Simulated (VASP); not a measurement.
# TiS2 (v_ha.b) in VASP: single point with PBEsol+D3(BJ)

Aim: the single point of TiS2 (v_ha.b) with PBEsol+D3(BJ).

All numbers are computed with VASP 6.6.1; they aren't measurements. Logs are shortened: lines on timing, memory, paths and dates and some standing lists are left out, and cuts for length are marked.

## Step 1: The cell of the first run

The cell holds a slab with vacuum, 3 atoms: a = 3.240 Å, b = 3.240 Å, c = 24.420 Å, α = 90.00°, β = 90.00°, γ = 120.00°.

## Step 2: Single point, PBEsol+D3(BJ)

INCAR

```
SYSTEM = TiS2
  PREC = Accurate
  ENCUT = 400
  EDIFF = 1E-6
  ISMEAR = 0
  SIGMA = 0.04
  LREAL = .FALSE.
  LASPH = .TRUE.
  NELM = 120
  ALGO = Normal
  ISIF = 2
  LWAVE = .FALSE.
  LCHARG = .FALSE.
  LDIPOL = .TRUE.
  IDIPOL = 3
  DIPOL = 0.5 0.5 0.624
  GGA = PS
  IVDW = 12
  NBANDS = 19
  GGA_COMPAT = .FALSE.
  NELMDL = -8
```

KPOINTS

```
regular mesh
0
G
  12 12 1
  0 0 0
```

POSCAR

```
TiS2
1.0
    3.2404358122      0.0000000000      0.0000000000
   -1.6202179061      2.8062997327      0.0000000000
    0.0000000000      0.0000000000     24.4200000000
S Ti
2 1
Direct
    0.0000000000      0.0000000000      0.5637128801
    0.6666666667      0.3333333333      0.6836101299
    0.3333333333      0.6666666667      0.6233648151
```

Potentials or basis: VASP PAW PBE potentials, release 64 (S, Ti_sv).

Run with:

```sh
$ cat potpaw_PBE.64/S/POTCAR potpaw_PBE.64/Ti_sv/POTCAR > POTCAR
$ mpirun -np 1 vasp_std > vasp.out
```

OUTCAR:

```text
SYSTEM = TiS2
   PREC = Accurate
   ENCUT = 400
   EDIFF = 1E-6
   ISMEAR = 0
   LREAL = .FALSE.
   LASPH = .TRUE.
   NELM = 120
   ISIF = 2
   GGA = PS
   IVDW = 12
   NELMDL = -8
 IVDW          = 12

 ion  position               nearest neighbor table
   1  0.000  0.000  0.564-   3 2.37   3 2.37   3 2.37
   2  0.667  0.333  0.684-   3 2.38   3 2.38   3 2.38
   3  0.333  0.667  0.623-   1 2.37   1 2.37   1 2.37   2 2.38   2 2.38   2 2.38

  LATTYP: Found a hexagonal cell.
 ALAT       =     3.2404358122
 C/A-ratio  =     7.5360233670

  Lattice vectors:

 A1 = (   3.2404358122,   0.0000000000,   0.0000000000)
 A2 = (  -1.6202179061,   2.8062997327,   0.0000000000)
 A3 = (   0.0000000000,   0.0000000000,  24.4200000000)

Analysis of symmetry for initial positions (statically):
=====================================================================
 Subroutine PRICEL returns:
 Original cell was already a primitive cell.

 Routine SETGRP: Setting up the symmetry group for a
 hexagonal supercell.

 Subroutine GETGRP returns: Found  6 space group operations
 (whereof  6 operations were pure point group operations)
 out of a pool of 24 trial point group operations.

The static configuration has the point symmetry C_3v.

Analysis of symmetry for dynamics (positions and initial velocities):
=====================================================================
 Subroutine PRICEL returns:
 Original cell was already a primitive cell.

 Routine SETGRP: Setting up the symmetry group for a
 hexagonal supercell.

 Subroutine GETGRP returns: Found  6 space group operations
 (whereof  6 operations were pure point group operations)
 out of a pool of 24 trial point group operations.

The dynamic configuration has the point symmetry C_3v.

 Subroutine INISYM returns: Found  6 space group operations
 (whereof  6 operations are pure point group operations),
 and found     1 'primitive' translations

----------------------------------------------------------------------------------------

                                     Primitive cell

  volume of cell :     222.0665

  direct lattice vectors                    reciprocal lattice vectors
     3.240435812  0.000000000  0.000000000     0.308600465  0.178170562  0.000000000
    -1.620217906  2.806299733  0.000000000     0.000000000  0.356341124  0.000000000
     0.000000000  0.000000000 24.420000000     0.000000000  0.000000000  0.040950041

  length of vectors
     3.240435812  3.240435812 24.420000000     0.356341124  0.356341124  0.040950041

  position of ions in fractional coordinates (direct lattice)
     0.000000000  0.000000000  0.563712880
     0.666666667  0.333333333  0.683610130
     0.333333333  0.666666667  0.623364815

  ion indices of the primitive-cell ions
   primitive index   ion index
                 1           1
                 2           2
                 3           3

----------------------------------------------------------------------------------------

 KPOINTS: regular mesh

Automatic generation of k-mesh.
 Grid dimensions read from file:
 generate k-points for:   12   12    1

 Generating k-lattice:

  Cartesian coordinates                     Fractional coordinates (reciprocal lattice)
     0.025716705  0.014847547  0.000000000     0.083333333 -0.000000000  0.000000000
     0.000000000  0.029695094  0.000000000     0.000000000  0.083333333  0.000000000
     0.000000000  0.000000000  0.040950041     0.000000000  0.000000000  1.000000000

  Length of vectors
     0.029695094  0.029695094  0.040950041

  Shift w.r.t. Gamma in fractional coordinates (k-lattice)
     0.000000000  0.000000000  0.000000000

 Subroutine IBZKPT returns following result:
 ===========================================

 Found     19 irreducible k-points:

 Following reciprocal coordinates:
            Coordinates               Weight
  0.000000  0.000000  0.000000      1.000000
  0.083333  0.000000  0.000000      6.000000
  0.166667  0.000000  0.000000      6.000000
  0.250000  0.000000  0.000000      6.000000
  0.333333 -0.000000  0.000000      6.000000
  0.416667 -0.000000  0.000000      6.000000
[... 11 lines left out ...]
  0.333333  0.250000  0.000000     12.000000
  0.333333  0.333333  0.000000      2.000000
   k-points           NKPTS =     19   k-points in BZ     NKDIM =     19   number of bands    NBANDS=     19
   number of dos      NEDOS =    301   number of ions     NIONS =      3
   total plane-waves  NPLWV =  92160
   dimension x,y,z NGX =    24 NGY =   24 NGZ =  160
   dimension x,y,z NGXF=    48 NGYF=   48 NGZF=  320
   ions per type =               2   1
   NGX,Y,Z   is equivalent  to a cutoff of  12.31, 12.31, 10.89 a.u.
   NGXF,Y,Z  is equivalent  to a cutoff of  24.63, 24.63, 21.78 a.u.
 SYSTEM =  TiS2
   PREC   = accura    normal or accurate (medium, high low for compatibility)
   ISTART =      0    job   : 0-new  1-cont  2-samecut
   ICHARG =      2    charge: 1-file 2-atom 10-const
   ISPIN  =      1    spin polarized calculation?
   LNONCOLLINEAR =      F non collinear calculations
   LSORBIT =      F    spin-orbit coupling
   LASPH  =      T    aspherical Exc in radial PAW
   ENCUT  =  400.0 eV  29.40 Ry    5.42 a.u.   5.28  5.28 39.82*2*pi/ulx,y,z
   NELM   =    120;   NELMIN=  2; NELMDL= -8     # of ELM steps
   EDIFF  = 0.1E-05   stopping-criterion for ELM
   LREAL  =      F    real-space projection
   EDIFFG = 0.1E-04   stopping-criterion for IOM
   NSW    =      0    number of steps for IOM
   IBRION =     -1    ionic relax: 0-MD 1-quasi-New 2-CG
   NFREE  =      0    steps in history (QN), initial steepest desc. (CG)
   ISIF   =      2    stress and relaxation
   ISYM   =      2    0-nonsym 1-usesym 2-fastsym
   POTIM  = 0.5000    time-step for ionic-motion
   TEBEG  =    0.0;   TEEND  =   0.0 temperature during run
   PSTRESS=    0.0 pullay stress
   NELECT =      24.0000    total number of electrons
   NUPDOWN=      -1.0000    fix difference up-down
   EMIN   =  10.00;   EMAX   =-10.00  energy-range for DOS
   EFERMI =   0.00;   METHOD = LEGACY
   ISMEAR =     0;   SIGMA  =   0.04  broadening in eV -4-tet -1-fermi 0-gaus
   EFERMI_NEDOS =   21; number of points for ismear=-14 and -15
   IALGO  =     38    algorithm
   IMIX   =      4    mixing-type and parameters
     AMIX     =   0.40;   BMIX     =  1.00
     AMIX_MAG =   1.60;   BMIX_MAG =  1.00
  volume/ion in A,a.u.               =      74.02       499.53
  Fermi-wavevector in a.u.,A,eV,Ry     =   0.779802  1.473612  8.273577  0.608091
  Thomas-Fermi vector in A             =   1.882981
   LORBIT       =      0    0 simple, 1 ext, 2 COOP (PROOUT), +10 PAW based schemes
   GGA     = PS    functional components
   LHFCALC =     F    Hartree Fock is set to
   AEXX    =    0.0000 exact exchange contribution
   IVDW    =    12    specifies the selected vdW correction
   LEPSILON=     F    determine dielectric tensor
   LRPA    =     F    only Hartree local field effects (RPA)
 non-spin polarized calculation
 Gauss-broadening in eV      SIGMA  =   0.04
  energy-cutoff  :      400.00
  volume of cell :      222.07
 maximum number of plane-waves:      4061
 NGX is ok and might be reduce to    24
   NGX = 11   NGY = 11   NGZ = 79

 dipolmoment           0.000000      0.000000     -0.000296 electrons x Angstroem

 number of electron      23.9999997 magnetization

 dipolmoment           0.000000      0.000000      0.001831 electrons x Angstroem

 Free energy of the ion-electron system (eV)
  ---------------------------------------------------
  ext. energy  EPLUGINS =         0.00000000
  ---------------------------------------------------
  free energy    TOTEN  =       -20.99467301 eV

  energy without entropy =      -20.99276878  energy(sigma->0) =      -20.99372089

 E-fermi :  -2.8935     XC(G=0):  -2.9419

 val. band max:       -2.9504285654   @ k =   0.5000   0.0000   0.0000
 cond. band min:      -2.8893671079   @ k =   0.4167  -0.0000   0.0000
 fundamental gap:      0.0610614575
 Fermi energy:        -2.8934775001

 k-point     1 :       0.0000    0.0000    0.0000
  band No.  band energies     occupation
      1     -59.8700      2.00000
      2     -36.2519      2.00000
      3     -36.1559      2.00000
      4     -36.1559      2.00000
      5     -16.7578      2.00000
      6     -15.5461      2.00000
[... 11 lines left out ...]
     18       2.4317      0.00000
     19       2.5690      0.00000

 k-point     2 :       0.0833    0.0000    0.0000
  band No.  band energies     occupation
      1     -59.8685      2.00000
      2     -36.2487      2.00000
      3     -36.1712      2.00000
      4     -36.1593      2.00000
      5     -16.6596      2.00000
      6     -15.5043      2.00000
[... 11 lines left out ...]
     18       2.5800      0.00000
     19       2.7097      0.00000

 k-point     3 :       0.1667    0.0000    0.0000
  band No.  band energies     occupation
      1     -59.8640      2.00000
      2     -36.2400      2.00000
      3     -36.2130      2.00000
      4     -36.1686      2.00000
      5     -16.3775      2.00000
      6     -15.3859      2.00000
[... 11 lines left out ...]
     18       2.9781      0.00000
     19       3.1137      0.00000

 k-point     4 :       0.2500    0.0000    0.0000
  band No.  band energies     occupation
      1     -59.8578      2.00000
      2     -36.2699      2.00000
      3     -36.2276      2.00000
      4     -36.1814      2.00000
      5     -15.9535      2.00000
      6     -15.2114      2.00000
[... 297 lines left out ...]
     18       4.8113      0.00000
     19       4.9867      0.00000

 k-point    18 :       0.3333    0.2500    0.0000
  band No.  band energies     occupation
      1     -59.8431      2.00000
      2     -36.3398      2.00000
      3     -36.2742      2.00000
      4     -36.1994      2.00000
      5     -14.7486      2.00000
      6     -14.6549      2.00000
[... 11 lines left out ...]
     18       4.8322      0.00000
     19       5.0754      0.00000

 k-point    19 :       0.3333    0.3333    0.0000
  band No.  band energies     occupation
      1     -59.8423      2.00000
      2     -36.3120      2.00000
      3     -36.3112      2.00000
      4     -36.1978      2.00000
      5     -14.6659      2.00000
      6     -14.6229      2.00000
[... 11 lines left out ...]
     18       4.8330      0.00000
     19       5.6204      0.00000

------------------------ aborting loop because EDIFF is reached ----------------------------------------

 vacuum level on the upper side and lower side of the slab       (xc-potential included)         0.009        -0.026

 Edisp (eV)   -0.67783

 E8    (eV) :    -0.4445

  FORCE on cell =-STRESS in cart. coord.  units (eV):
  Direction    XX          YY          ZZ          XY          YZ          ZX
  --------------------------------------------------------------------------------------
  -------------------------------------------------------------------------------------
  Total       1.36125     1.36125     0.19484     0.00000     0.00000     0.00000
  in kB       9.82123     9.82123     1.40574     0.00000     0.00000     0.00000
  external pressure =        7.02 kB  Pullay stress =        0.00 kB

 VOLUME and BASIS-vectors are now :
 -----------------------------------------------------------------------------
  energy-cutoff  :      400.00
  volume of cell :      222.07
      direct lattice vectors                 reciprocal lattice vectors
     3.240435812  0.000000000  0.000000000     0.308600465  0.178170562  0.000000000
    -1.620217906  2.806299733  0.000000000     0.000000000  0.356341124  0.000000000
     0.000000000  0.000000000 24.420000000     0.000000000  0.000000000  0.040950041

 POSITION                                       TOTAL-FORCE (eV/Angst)
 -----------------------------------------------------------------------------------
      0.00000      0.00000     13.76587        -0.000000      0.000000     -0.164637
      1.62022      0.93543     16.69376         0.000000     -0.000000      0.040295
     -0.00000      1.87087     15.22257         0.000000     -0.000000      0.124341
 -----------------------------------------------------------------------------------
    total drift:                                0.000000     -0.000000      0.000061

  FREE ENERGIE OF THE ION-ELECTRON SYSTEM (eV)
  ---------------------------------------------------
  free  energy   TOTEN  =       -21.6725050535 eV

  energy  without entropy=      -21.6706008184  energy(sigma->0) =      -21.67155294

 vacuum level on the upper side and lower side of the slab         2.838         2.803
```

Wall time 50 s (1 thread of Intel Xeon 6975P-C (Granite Rapids), shared host); peak memory 0.3 GiB.

What came out:

* Free energy: -21.6725 eV
* Largest force: 0.165 eV/Å
* Band gap on the k mesh: zero (band 12 reaches -2.35 eV, above the bottom of band 13 at -2.95 eV)
* Dispersion energy per atom: -0.226 eV

Forces on the atoms (eV/Å):
```
S    0.000  0.000 -0.165
S    0.000  0.000  0.040
Ti   0.000  0.000  0.124
```

Caveat: the PAW data sets were made with another functional, which shifts forces and pressure a little.
